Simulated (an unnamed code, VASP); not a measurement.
# Ti16H in VASP and in the unnamed code

```xyz
17
Lattice="5.8787 0.0000 0.0000 -2.9394 5.0911 0.0000 0.0000 0.0000 9.2970" Properties=species:S:1:pos:R:3 pbc="T T T"
Ti   -0.0392    1.6718    1.1577
Ti    1.4718    0.7997    3.4900
Ti    0.0113    1.7007    5.8038
Ti    1.4716    0.8576    8.1410
Ti   -1.4678    4.2410    1.1413
Ti   -0.0388    3.4161    3.4900
Ti   -1.4677    4.2409    5.8312
Ti    0.0113    3.3869    8.1410
Ti    2.9821    1.6718    1.1577
Ti    4.4111    0.8469    3.5064
Ti    2.9318    1.7008    5.8038
Ti    4.4109    0.8469    8.1135
Ti    1.4715    4.2883    1.1577
Ti    2.9825    3.4163    3.4900
Ti    1.4716    4.2301    5.8038
Ti    2.9318    3.3870    8.1410
H     1.4716    2.5440    2.3239
```

Alike in both runs: functional PBE; k mesh 4 × 4 × 2; occupations methfessel-paxton of order 1, width 0.1 eV; no spin polarisation.

The unnamed code relaxed the structure, and its values are those at the end. VASP's run is a single point on that final structure, the one shown.

```csv
,VASP,unnamed code
version,VASP 6.6.1,unnamed code
potentials or method,"VASP PAW PBE potentials, release 64 (Ti_sv, H)",plane-wave PAW DFT
plane-wave cutoff (eV),520,420
valence electrons in the cell,193,193
```

|  | VASP | unnamed code | unnamed code less VASP |
| --- | --- | --- | --- |
| rms of the force components (eV/Å) | 0.007 | 0.003 | -0.0041 |

Cost of the runs:

- unnamed code: 7.3 s of wall time on 1 NVIDIA H100 GPU, with 2 threads of an AMD EPYC 7R13 (Zen 3).

Each run was timed once on a shared host, so it is rough. The unnamed code's time covers its whole relaxation, of 4 steps. The unnamed code was a development build.
